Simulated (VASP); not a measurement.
Input of a VASP 6.6.1 run:

The input INCAR:

```
SYSTEM = Al2O3
PREC = Accurate ; ENCUT = 600
EDIFF = 1E-6 ; ISMEAR = -1
SIGMA = 0.1 ; LREAL = .FALSE.
LASPH = .TRUE. ; NELM = 120
ALGO = Normal ; ISIF = 2
LWAVE = .FALSE. ; LCHARG = .TRUE.
GGA = CA ; LELF = .TRUE.
LVHAR = .TRUE. ; NBANDS = 20
GGA_COMPAT = .FALSE.
```

KPOINTS

```
regular mesh
0
G
  12 12 2
  0 0 0
```

POSCAR

```
Al2O3
1.0
    2.9347163855      0.0000000000      0.0000000000
   -1.4673576840      2.5415392248      0.0000000000
    0.0000000000      0.0000000000      9.4998743038
Al O
2 3
Direct
    0.0000000000      0.0000000000      0.1499920000
    0.0000000000      0.0000000000      0.8500080000
    0.3333333333      0.6666666667      0.2223170000
    0.6666666667      0.3333333333      0.0000000000
    0.3333333333      0.6666666667      0.7776830000
```

Potentials or basis: VASP PAW LDA potentials, release 64 (Al, O).

Command:

```bash
$ cat potpaw_LDA.64/Al/POTCAR potpaw_LDA.64/O/POTCAR > POTCAR
$ mpirun -np 1 vasp_std > vasp.out
```

Question: Estimate the pressure.

Answer: -12.7 GPa.

Question: Predict the band gap on the k mesh.

Answer: 4.30 eV (least direct gap 4.52 eV).

Stress tensor (GPa, compression positive):
```
-14.46   0.00   0.00
  0.00 -14.46   0.00
  0.00   0.00  -9.15
```

Caveat: the stress differs along the axes, from -14 to -9 GPa; forces of over 1 eV/Å act on the atoms, so gaps and moduli don't describe the material at rest. A k mesh can miss the band edges.

Run time: the LDA single point behind this (5 atoms in its input) needed 83 s of wall time on one MPI rank of Intel Xeon 8481C. The host was shared with other jobs.
